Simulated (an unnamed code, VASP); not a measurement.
## One calculation of Sn3Se, two programs

The input INCAR:

```
SYSTEM = Sn3Se
  PREC = Accurate
  ENCUT = 520
  EDIFF = 1E-6
  ISMEAR = 0
  SIGMA = 0.15
  LREAL = .False.
  LASPH = .True.
  NELM = 60
  ALGO = Normal
  ISIF = 2
  LWAVE = .False.
  LCHARG = .True.
  GGA = PS
  LELF = .True.
  LVHAR = .True.
  NBANDS = 32
```

Contents of KPOINTS:

```
regular mesh
0
Gamma
  12 12 12
  0 0 0
```

File POSCAR:

```
Sn3Se
1.0
    0.0000000000      3.6581854746      4.0240040221
    3.6581854746      0.0000000000      4.0240040221
    3.6581854746      3.6581854746      0.0000000000
Sn Se
3 1
Direct
    0.2500000000      0.2500000000      0.2500000000
    0.7500000000      0.7500000000      0.7500000000
    0.5000000000      0.5000000000      0.5000000000
    0.0000000000      0.0000000000      0.0000000000
```

Input for the unnamed code:

```yaml
crystal:
  lattice:
    - [0.0, 3.6581854746, 4.0240040221]
    - [3.6581854746, 0.0, 4.0240040221]
    - [3.6581854746, 3.6581854746, 0.0]
  atoms:
    - { symbol: Sn, position: [0.25, 0.25, 0.25] }
    - { symbol: Sn, position: [0.75, 0.75, 0.75] }
    - { symbol: Sn, position: [0.5, 0.5, 0.5] }
    - { symbol: Se, position: [0.0, 0.0, 0.0] }
basis:
  ecutwfc: 420
kpoints:
  mp_grid: { grid: [12, 12, 12] }
hamiltonian:
  xc: pbesol
scf:
  occupations: { method: gaussian, width: 0.15 }
output:
  forces: true
  stress: true
  eigenvalues: true
```

Change from the starting cell: strain +0.1000 x Voigt [0, 0, 1, 0, 0, 0], atoms carried along.

Alike in both runs: task single point; functional PBEsol; k mesh 12 × 12 × 12; occupations gaussian, width 0.15 eV; no spin polarisation.

|  | VASP | unnamed code |
| --- | --- | --- |
| version | VASP 6.6.1 | unnamed code |
| potentials or method | VASP PAW PBE potentials, release 64 (Sn_d, Se) | scalar-relativistic, plane waves, PAW |
| plane-wave cutoff (eV) | 520 | 420 |
| valence electrons in the cell | 48 | 58 |

```csv
,VASP,unnamed code,unnamed code less VASP
gap on the k mesh at the Fermi level (eV),none,none,-
pressure (GPa),-4.3,-4.3,+0.03
"traceless stress, the component that is largest in VASP (GPa)",-0.20,-0.20,0.000
```

VASP's potentials were made for PBE, not for PBEsol. A gap of «none» marks a metal or a gap that the smearing closes. VASP's potentials hold 48 valence electrons a cell and the unnamed code's 58, so a difference there can come from the potentials and not from the codes.

Cost of the runs:

- unnamed code: 16 s of wall time on 1 thread of an Intel Xeon 6975P-C (Granite Rapids), started by `dft run input.yaml --threads 1 --pin off --max-ram 2560MiB --backend cpu --events-out ev --progress --plain --runs-dir out`.

Each run was timed once on a host shared with other jobs, which can slow it. A run may also have computed things that aren't shown. The unnamed code was a development build. These times show the scale of the cost.
